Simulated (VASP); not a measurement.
# Cl2O (antifluorite type) (Fm-3m) in VASP: notebook

Cl2O (antifluorite type) is run at these levels: PBE; tasks: single point.

Everything below comes from runs of VASP 6.6.1. Logs are shortened: lines on timing, memory, paths and dates and some standing lists are left out, and cuts for length are marked.

## (1) The cell of the first run

It takes space group Fm-3m (No. 225, cubic). The conventional cell has a = 6.100 Å, b = 6.100 Å, c = 6.100 Å, α = 90.00°, β = 90.00°, γ = 90.00°. Within 3.5 Å of Cl (site symmetry -43m) lie 4 O at 2.64 Å and 6 Cl at 3.05 Å. Within 3.5 Å of O (site symmetry m-3m) lie 8 Cl at 2.64 Å.

## (2) Single point, PBE

Input file INCAR:

```
PREC = Accurate
ENCUT = 520
EDIFF = 1E-7
ISMEAR = -1
SIGMA = 0.06122561905347299
LREAL = False
LASPH = True
NELM = 80
ALGO = Normal
ISIF = 2
LWAVE = False
LCHARG = False
GGA = PE
NBANDS = 17
```

Input file KPOINTS:

```
Automatic mesh
0
Gamma
  16 16 16
```

Input file POSCAR:

```
Cl2O
1.0
    0.0000000000      3.0498025585      3.0498025585
    3.0498025585      0.0000000000      3.0498025585
    3.0498025585      3.0498025585      0.0000000000
Cl O
2 1
Direct
    0.2500000000      0.2500000000      0.2500000000
    0.7500000000      0.7500000000      0.7500000000
    0.0000000000      0.0000000000      0.0000000000
```

Potentials or basis: VASP PAW PBE potentials, release 64 (Cl, O).

Launch:

```bash
> cat potpaw_PBE.64/Cl/POTCAR potpaw_PBE.64/O/POTCAR > POTCAR
> mpirun -np 1 vasp_std > vasp.out
```

OUTCAR:

```text
PREC = Accurate
   ENCUT = 520
   EDIFF = 1E-7
   ISMEAR = -1
   LREAL = False
   LASPH = True
   NELM = 80
   ISIF = 2
   GGA = PE

 ion  position               nearest neighbor table
   1  0.250  0.250  0.250-
   2  0.750  0.750  0.750-
   3  0.000  0.000  0.000-

  LATTYP: Found a face centered cubic cell.
 ALAT       =     6.0996051170

  Lattice vectors:

 A1 = (   0.0000000000,   3.0498025585,   3.0498025585)
 A2 = (   3.0498025585,   0.0000000000,   3.0498025585)
 A3 = (   3.0498025585,   3.0498025585,   0.0000000000)

Analysis of symmetry for initial positions (statically):
=====================================================================
 Subroutine PRICEL returns:
 Original cell was already a primitive cell.

 Routine SETGRP: Setting up the symmetry group for a
 face centered cubic supercell.

 Subroutine GETGRP returns: Found 48 space group operations
 (whereof 48 operations were pure point group operations)
 out of a pool of 48 trial point group operations.

The static configuration has the point symmetry O_h .

Analysis of symmetry for dynamics (positions and initial velocities):
=====================================================================
 Subroutine PRICEL returns:
 Original cell was already a primitive cell.

 Routine SETGRP: Setting up the symmetry group for a
 face centered cubic supercell.

 Subroutine GETGRP returns: Found 48 space group operations
 (whereof 48 operations were pure point group operations)
 out of a pool of 48 trial point group operations.

The dynamic configuration has the point symmetry O_h .

 Subroutine INISYM returns: Found 48 space group operations
 (whereof 48 operations are pure point group operations),
 and found     1 'primitive' translations

----------------------------------------------------------------------------------------

                                     Primitive cell

  volume of cell :      56.7342

  direct lattice vectors                    reciprocal lattice vectors
     0.000000000  3.049802559  3.049802559    -0.163945039  0.163945039  0.163945039
     3.049802559  0.000000000  3.049802559     0.163945039 -0.163945039  0.163945039
     3.049802559  3.049802559  0.000000000     0.163945039  0.163945039 -0.163945039

  length of vectors
[... 76 lines left out ...]
   ISTART =      0    job   : 0-new  1-cont  2-samecut
   ICHARG =      2    charge: 1-file 2-atom 10-const
   ISPIN  =      1    spin polarized calculation?
   LNONCOLLINEAR =      F non collinear calculations
   LSORBIT =      F    spin-orbit coupling
   LASPH  =      T    aspherical Exc in radial PAW
   ENCUT  =  520.0 eV  38.22 Ry    6.18 a.u.   8.02  8.02  8.02*2*pi/ulx,y,z
   NELM   =     80;   NELMIN=  2; NELMDL= -5     # of ELM steps
   EDIFF  = 0.1E-06   stopping-criterion for ELM
   LREAL  =      F    real-space projection
   EDIFFG = 0.1E-05   stopping-criterion for IOM
   NSW    =      0    number of steps for IOM
   IBRION =     -1    ionic relax: 0-MD 1-quasi-New 2-CG
   NFREE  =      0    steps in history (QN), initial steepest desc. (CG)
   ISIF   =      2    stress and relaxation
   ISYM   =      2    0-nonsym 1-usesym 2-fastsym
   POTIM  = 0.5000    time-step for ionic-motion
   TEBEG  =    0.0;   TEEND  =   0.0 temperature during run
   PSTRESS=    0.0 pullay stress
   NELECT =      20.0000    total number of electrons
   NUPDOWN=      -1.0000    fix difference up-down
   EMIN   =  10.00;   EMAX   =-10.00  energy-range for DOS
   EFERMI =   0.00;   METHOD = LEGACY
   ISMEAR =    -1;   SIGMA  =   0.06  broadening in eV -4-tet -1-fermi 0-gaus
   EFERMI_NEDOS =   21; number of points for ismear=-14 and -15
   IALGO  =     38    algorithm
   IMIX   =      4    mixing-type and parameters
     AMIX     =   0.40;   BMIX     =  1.00
     AMIX_MAG =   1.60;   BMIX_MAG =  1.00
  volume/ion in A,a.u.               =      18.91       127.62
  Fermi-wavevector in a.u.,A,eV,Ry     =   1.156476  2.185422 18.196916  1.337436
  Thomas-Fermi vector in A             =   2.293095
   LORBIT       =      0    0 simple, 1 ext, 2 COOP (PROOUT), +10 PAW based schemes
   GGA     = PE    functional components
   LHFCALC =     F    Hartree Fock is set to
   AEXX    =    0.0000 exact exchange contribution
   IVDW    =     0    specifies the selected vdW correction
   LEPSILON=     F    determine dielectric tensor
   LRPA    =     F    only Hartree local field effects (RPA)
 non-spin polarized calculation
  energy-cutoff  :      520.00
  volume of cell :       56.73
 maximum number of plane-waves:      1550
   NGX = 17   NGY = 17   NGZ = 17

 number of electron      20.0000004 magnetization

 Free energy of the ion-electron system (eV)
  ---------------------------------------------------
  ext. energy  EPLUGINS =         0.00000000
  ---------------------------------------------------
  free energy    TOTEN  =        -3.97271526 eV

  energy without entropy =       -3.87331366  energy(sigma->0) =       -3.92301446

 E-fermi :   0.9613     XC(G=0):  -9.2315

 val. band max:        0.9605236060   @ k =   0.5000   0.3750   0.0000
 cond. band min:       0.9646206538   @ k =  -0.3750   0.3750   0.0625
 fundamental gap:      0.0040970479
 Fermi energy:         0.9613426994

 k-point     1 :       0.0000    0.0000    0.0000
  band No.  band energies     occupation
      1     -16.1654      2.00000
      2     -13.0925      2.00000
      3     -12.1579      2.00000
      4      -1.7726      2.00000
      5      -1.7726      2.00000
      6      -1.7726      2.00000
[... 457 lines left out ...]
      4      -2.0899      2.00000
      5      -2.0207      2.00000
      6      -1.6986      2.00000
[... 9 lines left out ...]
     16      12.0848      0.00000
     17      12.2212      0.00000

 [... further k-points ...]
[... 5 lines left out ...]
  --------------------------------------------------------------------------------------
  -------------------------------------------------------------------------------------
  Total       -0.5695025     -0.5695025     -0.5695025      0.0000000     -0.0000000      0.0000000
  in kB      -16.0827764    -16.0827764    -16.0827764      0.0000000     -0.0000000      0.0000000
  external PRESSURE =     -16.0827764 kB  Pullay stress =       0.0000000 kB

 VOLUME and BASIS-vectors are now :
 -----------------------------------------------------------------------------
  energy-cutoff  :      520.00
  volume of cell :       56.73
      direct lattice vectors                 reciprocal lattice vectors
     0.000000000  3.049802559  3.049802559    -0.163945039  0.163945039  0.163945039
     3.049802559  0.000000000  3.049802559     0.163945039 -0.163945039  0.163945039
     3.049802559  3.049802559  0.000000000     0.163945039  0.163945039 -0.163945039

 POSITION                                       TOTAL-FORCE (eV/Angst)
 -----------------------------------------------------------------------------------
      1.52490      1.52490      1.52490        -0.000000     -0.000000      0.000000
      4.57470      4.57470      4.57470         0.000000      0.000000     -0.000000
      0.00000      0.00000      0.00000         0.000000      0.000000      0.000000
 -----------------------------------------------------------------------------------
    total drift:                                0.000000     -0.000000      0.000000

  FREE ENERGIE OF THE ION-ELECTRON SYSTEM (eV)
  ---------------------------------------------------
  free  energy   TOTEN  =        -3.9727152597 eV

  energy  without entropy=       -3.8733136647  energy(sigma->0) =       -3.92301446
```

OSZICAR:

```text
N       E                     dE             d eps       ncg     rms          rms(c)
DAV:   1     0.989552459671E+02    0.98955E+02   -0.92128E+03  4930   0.104E+03
DAV:   2    -0.708150156895E-01   -0.99026E+02   -0.96616E+02  6391   0.197E+02
DAV:   3    -0.465386714895E+01   -0.45831E+01   -0.45177E+01  6033   0.455E+01
[... 14 lines left out ...]
DAV:  18    -0.397271717656E+01    0.81170E-05   -0.39018E-05  5642   0.327E-02    0.170E-02
DAV:  19    -0.397271593192E+01    0.12446E-05   -0.31305E-06  6032   0.131E-02    0.522E-03
DAV:  20    -0.397271542984E+01    0.50208E-06   -0.16480E-06  5839   0.875E-03    0.419E-03
DAV:  21    -0.397271526321E+01    0.16663E-06   -0.27861E-07  3347   0.214E-03    0.807E-04
DAV:  22    -0.397271525972E+01    0.34954E-08   -0.30499E-08  3034   0.993E-04
   1 F= -.39727153E+01 E0= -.39230145E+01  d E =-.994016E-01
```

stdout:

```text
POSCAR found type information on POSCAR ClO
 POSCAR found :  2 types and       3 ions
 scaLAPACK will be used
 LDA part: xc-table for (Slater+PW92), standard interpolation
 POSCAR, INCAR and KPOINTS ok, starting setup
 FFT: planning ... GRIDC
 FFT: planning ... GRID_SOFT
 FFT: planning ... GRID
 WAVECAR not read
 entering main loop
```

Wall time 4.3 min (1 thread of Oxide Virtual Turin-like, shared host); peak memory 0.21 GiB.

Results:

- Free energy: -3.9727 eV
- Pressure: -1.6 GPa
- Band gap on the k mesh: zero (bands 10 and 11 overlap by 0.29 eV)

## (3) Single point, PBE

This run uses another cell than the first one, of 19.28 Å³/atom.

INCAR, as its differences from that of step 2:

```diff
@@ -2,3 +2,3 @@
 ENCUT = 520
-EDIFF = 1E-7
+EDIFF = 1E-6
 ISMEAR = -1
@@ -7,3 +7,3 @@
 LASPH = True
-NELM = 80
+NELM = 60
 ALGO = Normal
```

KPOINTS is that of step 2.

Input file POSCAR:

```
Cl2O
1.0
    0.0000000000      3.0692285762      3.0692285762
    3.0692285762      0.0000000000      3.0692285762
    3.0692285762      3.0692285762      0.0000000000
Cl O
2 1
Direct
    0.2500000000      0.2500000000      0.2500000000
    0.7500000000      0.7500000000      0.7500000000
    0.0000000000      0.0000000000      0.0000000000
```

Potentials or basis: VASP PAW PBE potentials, release 64 (Cl, O).

Launch:

```bash
> cat potpaw_PBE.64/Cl/POTCAR potpaw_PBE.64/O/POTCAR > POTCAR
> mpirun -np 1 vasp_std > vasp.out
```

It took 4 min on 1 thread of Oxide Virtual Turin-like, shared host; peak memory 0.21 GiB.

It converged, with:

```
Free energy            : -3.9605 eV
Pressure               : -2.2 GPa
Band gap on the k mesh : zero (bands 10 and 11 overlap by 0.28 eV)
```

Levels at points of the mesh, in eV from the Fermi level:
```
           k point  band 8  band 9  band 10  band 11  band 12  band 13
(0.00, 0.00, 0.00)   -2.27   -2.27     0.24     0.24     0.24     8.76
(0.50, 0.00, 0.00)   -1.90   -1.60     0.00     0.18     0.18     9.85
(0.50, 0.50, 0.00)   -0.19   -0.19     0.08     0.08     0.19     8.33
```
